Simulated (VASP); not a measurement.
Runs of VASP 6.6.1 on C. The structure is that of space group R-3m (No. 166), or close to it. The cells are those of the table. 

| cell | pressure (GPa) | largest force (eV/Å) |
| --- | --- | --- |
| a = 3.724 Å, angles 39.5°, 2 atoms | -21.4 | 0.94 |
| a = 3.510 Å, angles 39.5°, 2 atoms | 31.6 | 0.84 |
| a = 3.752 Å, angles 39.5°, 2 atoms | (b) | 0.94 |
| a = 3.695 Å, angles 39.5°, 2 atoms | -16.2 | 0.93 |
| a = 3.604 Å, angles 39.5°, 2 atoms | 3.6 | 0.90 |
| a = 3.665 Å, angles 39.5°, 2 atoms | (c) | 0.92 |
| a = 3.635 Å, angles 39.5°, 2 atoms | -3.7 | 0.91 |
| a = 3.573 Å, angles 39.5°, 2 atoms | (a) | 0.88 |
| a = 3.542 Å, angles 39.5°, 2 atoms | 21.2 | 0.86 |

Alike in all rows: task single point; level LDA; potentials or basis VASP PAW LDA potentials, release 64 (C); no spin polarisation; k mesh 14 × 14 × 14; cutoff (eV) 800; smearing methfessel-paxton 0.1 eV.

**Question.** Fill in the values left out.

**Answer.** (a) 11.9; (b) -26.0; (c) -10.3.

Caveats: the stress differs along the axes, from -31 to -1 GPa (at least some runs); the stress differs along the axes, from 0 to 47 GPa (at least some runs); the stress differs along the axes, from -38 to -1 GPa (at least some runs); the stress differs along the axes, from -24 to -1 GPa (at least some runs); the stress differs along the axes, from -1 to 6 GPa (at least some runs); the stress differs along the axes, from -15 to -1 GPa (at least some runs); the cell stands under tension (at least some runs).

Cost: 9 timed runs behind this (LDA single point; inputs of 2 atoms) took 42 s to 2.4 min of wall time each (median 94 s), on one MPI rank of Intel Xeon Platinum 8375C (Ice Lake) or Intel Xeon Platinum 8559C (Emerald Rapids). Launch command: `mpirun -np 1 vasp_std > vasp.out`. The hosts were shared, so the times are rough.
